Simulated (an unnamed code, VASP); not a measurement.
Br: VASP beside the unnamed code

File INCAR:

```
PREC = Accurate
ENCUT = 520
EDIFF = 1E-6
ISMEAR = 0
SIGMA = 0.15
LREAL = F
LASPH = T
NELM = 100
ALGO = Normal
ISIF = 2
LWAVE = F
LCHARG = F
GGA = PE
IVDW = 12
NBANDS = 10
```

File KPOINTS:

```
Automatic mesh
0
Gamma
  22 22 22
```

File POSCAR:

```
Br
1.0
   -1.3694938339      1.5116223850      3.6715357979
    1.5116223850     -1.3694938339      3.6715357979
    1.4263598404      1.4263598404     -3.6146697915
Br
1
Direct
    0.0000000000      0.0000000000      0.0000000000
```

Input for the unnamed code:

```yaml
crystal:
  lattice:
    - [-1.3694938339, 1.511622385, 3.6715357979]
    - [1.511622385, -1.3694938339, 3.6715357979]
    - [1.4263598404, 1.4263598404, -3.6146697915]
  atoms:
    - { symbol: Br, position: [0.0, 0.0, 0.0] }
basis:
  ecutwfc: 420
kpoints:
  mp_grid: { grid: [22, 22, 22] }
hamiltonian:
  xc: pbe
  dispersion: d3bj
scf:
  occupations: { method: gaussian, width: 0.15 }
output:
  forces: true
  stress: true
  eigenvalues: true
```

Change from the starting cell: equal engineering shear yz, xz and xy +0.0400, equal normal strain along x, y and z +0.0333.

Alike in both runs: task single point; functional PBE; dispersion D3(BJ); k mesh 22 × 22 × 22; occupations gaussian, width 0.15 eV; no spin polarisation.

|  | VASP | unnamed code |
| --- | --- | --- |
| version | VASP 6.6.1 | unnamed code |
| potentials or method | VASP PAW PBE potentials, release 64 (Br) | scalar-relativistic, plane waves, PAW |
| plane-wave cutoff (eV) | 520 | 420 |
| valence electrons in the cell | 7 | 7 |

|  | VASP | unnamed code | unnamed code less VASP |
| --- | --- | --- | --- |
| gap on the k mesh at the Fermi level (eV) | none | none | - |
| pressure (GPa) | -2.8 | -2.8 | 0.00 |
| traceless stress, the component that is largest in VASP (GPa) | 2.50 | 2.50 | +0.007 |

A gap of «none» marks a metal or a gap that the smearing closes.

Time and hardware:

|  | VASP | unnamed code |
| --- | --- | --- |
| wall time | not given | 19 s |
| run on | 1 core | 1 thread |
| processor | Intel Xeon 8259CL | Intel Xeon 6975P-C (Granite Rapids) |
| launch command | `mpirun -np 1 vasp_std > vasp.out` | `dft run input.yaml --threads 1 --pin off --max-ram 2048MiB --backend cpu --events-out ev --progress --plain --runs-dir out` |

Each time is that of a single run on a shared host, so it is rough. A run may also have computed things that aren't shown. The unnamed code was a development build. These times show the scale of the cost.
